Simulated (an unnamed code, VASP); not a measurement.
**Two plane-wave programs on Sc3Al**

The input POSCAR:

```
Sc3Al
1.0
    4.4707379295      0.0000000000      0.0000000000
    0.0000000000      4.4707379295      0.0000000000
    0.0000000000      0.0000000000      4.4707379295
Sc Al
3 1
Direct
    0.5000000000      0.0000000000      0.5000000000
    0.0000000000      0.5000000000      0.5000000000
    0.5000000000      0.5000000000      0.0000000000
    0.0000000000      0.0000000000      0.0000000000
```

The input INCAR.step1:

```
SYSTEM = Sc3Al
PREC = Accurate
ENCUT = 520
ISMEAR = 0
SIGMA = 0.1
LREAL = .FALSE.
LASPH = .TRUE.
NELM = 80
NBANDS = 26
GGA = PE
ALGO = Normal
EDIFF = 1E-4
LWAVE = .TRUE.
LCHARG = .FALSE.
```

File INCAR.step2:

```
SYSTEM = Sc3Al
PREC = Accurate
ENCUT = 520
EDIFF = 1E-6
ISMEAR = 0
SIGMA = 0.1
LREAL = .FALSE.
LASPH = .TRUE.
NELM = 80
ALGO = Normal
ISIF = 2
LWAVE = .FALSE.
LCHARG = .FALSE.
METAGGA = R2SCAN
LMIXTAU = .TRUE.
NBANDS = 26
ISTART = 1
```

File KPOINTS:

```
Automatic mesh
0
G
  10 10 10
  0 0 0
```

Input for the unnamed code:

```yaml
crystal:
  lattice:
    - [4.4707379295, 0.0, 0.0]
    - [0.0, 4.4707379295, 0.0]
    - [0.0, 0.0, 4.4707379295]
  atoms:
    - { symbol: Sc, position: [0.5, 0.0, 0.5] }
    - { symbol: Sc, position: [0.0, 0.5, 0.5] }
    - { symbol: Sc, position: [0.5, 0.5, 0.0] }
    - { symbol: Al, position: [0.0, 0.0, 0.0] }
basis:
  ecutwfc: 500
kpoints:
  mp_grid: { grid: [10, 10, 10] }
hamiltonian:
  xc: r2scan
scf:
  occupations: { method: gaussian, width: 0.1 }
output:
  forces: true
  stress: true
  eigenvalues: true
```

Alike in both runs: task single point; functional r2SCAN; k mesh 10 × 10 × 10; occupations gaussian, width 0.1 eV; no spin polarisation.

```csv
,VASP,unnamed code
version,VASP 6.6.1,unnamed code
potentials or method,"VASP PAW PBE potentials, release 64 (Sc_sv, Al)","scalar-relativistic, plane waves, PAW"
plane-wave cutoff (eV),520,500
valence electrons in the cell,36,36
```

The unnamed code gave:

```
gap on the k mesh at the Fermi level (eV) : none
pressure (GPa)                            : -1.8
```

Task: What did VASP give for the same quantities?

Result: gap on the k mesh at the Fermi level (eV): none; pressure (GPa): -1.7.

VASP's potentials were made for PBE, not for r2SCAN. A gap of «none» marks a metal or a gap that the smearing closes. The functional is the same, so the differences come from potentials, cutoffs and numerics.

How long it took:

- unnamed code: 37 s of wall time on 1 thread of an AMD EPYC 7571, started by `dft run input.yaml --threads 1 --pin off --max-ram 2560MiB --backend cpu --events-out ev --progress --plain --runs-dir out`.

Each time is that of a single run on a host shared with other jobs, which can slow it. A run may also have computed things that aren't shown. The unnamed code was a development build. These times show the scale of the cost.
